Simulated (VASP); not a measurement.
Here is a VASP 6.6.1 calculation.

INCAR

```
SYSTEM = CaAl15N15
PREC     = Accurate       ! precision mode
ENCUT    = 520            ! plane-wave cutoff, eV
EDIFF    = 1E-6           ! SCF threshold, eV
ISMEAR   = 0              ! smearing method
SIGMA    = 0.01           ! smearing width, eV
LREAL    = Auto         
LASPH    = .TRUE.         ! aspherical terms in the spheres
NELM     = 120            ! most SCF steps
ALGO     = Normal         ! electronic algorithm
ISIF     = 2              ! what is computed and relaxed
LWAVE    = .FALSE.        ! write WAVECAR
LCHARG   = .FALSE.        ! write CHGCAR
GGA      = PE             ! functional
NBANDS   = 86             ! bands
NELECT   = 128.0        
GGA_COMPAT= .FALSE.      
ISYM     = -1
```

The input KPOINTS:

```
explicit points
1
Reciprocal
  0.25000000   0.25000000   0.25000000 1
```

File POSCAR:

```
CaAl15N15
1.0
    6.2595139102      0.0000000601      0.0000000000
   -3.1297570100      5.4208980298      0.0000000000
    0.0000000000      0.0000000000     10.0348065900
Al Ca N
15 1 15
Direct
    0.3313106834      0.1690501883      0.1789361277
    0.3295358089      0.1708765173      0.7628577216
    0.1563808398      0.3437710539      0.9971766163
    0.3350033733      0.6773965522      0.2477247519
    0.1437183931      0.7650168650      0.5165289466
    0.3345536918      0.6646566408      0.7546702418
    0.1542398658      0.8212585859      0.9976789330
    0.8225496870      0.1650619422      0.2475976296
    0.7345530902      0.3563073708      0.5164392576
    0.8355748333      0.1657723181      0.7546881513
    0.6789904426      0.3461175417      0.9977060602
    0.8295376776      0.6707144225      0.2502184410
    0.6612022058      0.8378921759      0.5051751083
    0.8270443063      0.6735238304      0.7529574277
    0.6633274035      0.8367394538      1.0023988718
    0.2089580364      0.2885119761      0.4786871960
    0.1631274400      0.3373686745      0.1941670614
    0.3297362133      0.1703923193      0.9578521330
    0.1677541010      0.3325258014      0.7020577833
    0.3450428860      0.6901698659      0.4339005170
    0.1590542089      0.8301271431      0.1893818009
    0.3313090325      0.6738080747      0.9422481129
    0.1685848596      0.8395872725      0.6939890447
    0.8080674598      0.1539307814      0.4337585060
    0.6701802660      0.3412395962      0.1892677348
    0.8261348625      0.1687714775      0.9423075844
    0.6609769178      0.3320959041      0.6940278857
    0.8317393338      0.6684795609      0.4442809854
    0.6660992967      0.8339227511      0.1897888078
    0.8276097324      0.6726999644      0.9389569204
    0.6647697207      0.8355467080      0.6921913299
```

Potentials or basis: VASP PAW PBE potentials, release 64 (Al, Ca_sv, N).

Launch:

```sh
$ cat potpaw_PBE.64/Al/POTCAR potpaw_PBE.64/Ca_sv/POTCAR potpaw_PBE.64/N/POTCAR > POTCAR
$ mpirun -np 1 vasp_std > vasp.out
```

Question: What does it give for the largest force?

Answer: 0.074 eV/Å.

Forces in eV/Å, atoms in the order of the input:
```
Al  -0.006  0.005  0.000
Al   0.002 -0.002 -0.001
Al   0.005 -0.006 -0.008
Al  -0.002 -0.003 -0.002
Al  -0.010 -0.008 -0.003
Al   0.000 -0.001 -0.004
Al  -0.002  0.004 -0.002
Al  -0.001  0.003 -0.004
Al   0.002  0.014 -0.004
Al   0.001  0.001 -0.002
Al  -0.001 -0.001  0.000
Al  -0.001 -0.001  0.002
Al   0.003 -0.003  0.004
Al   0.004 -0.003  0.008
Al   0.003  0.000  0.001
Ca   0.061 -0.035 -0.023
N   -0.005  0.003 -0.004
N   -0.002  0.001  0.001
N   -0.010  0.007  0.035
N   -0.006  0.045 -0.008
N    0.003 -0.005  0.003
N   -0.003  0.001  0.000
N    0.005 -0.004  0.010
N   -0.042 -0.017 -0.008
N    0.005  0.000  0.004
N   -0.002  0.002  0.000
N    0.006 -0.003  0.009
N   -0.009  0.005 -0.003
N   -0.002  0.001  0.005
N    0.004 -0.001  0.000
N   -0.004  0.001 -0.006
```

Caveat: the cell carries a net charge on a neutralising background, which shifts energy and pressure.

The PBE single point behind this (31 atoms in its input) took 4.4 min of wall time on one MPI rank of AMD EPYC 7571. The host was shared, so the time is rough.
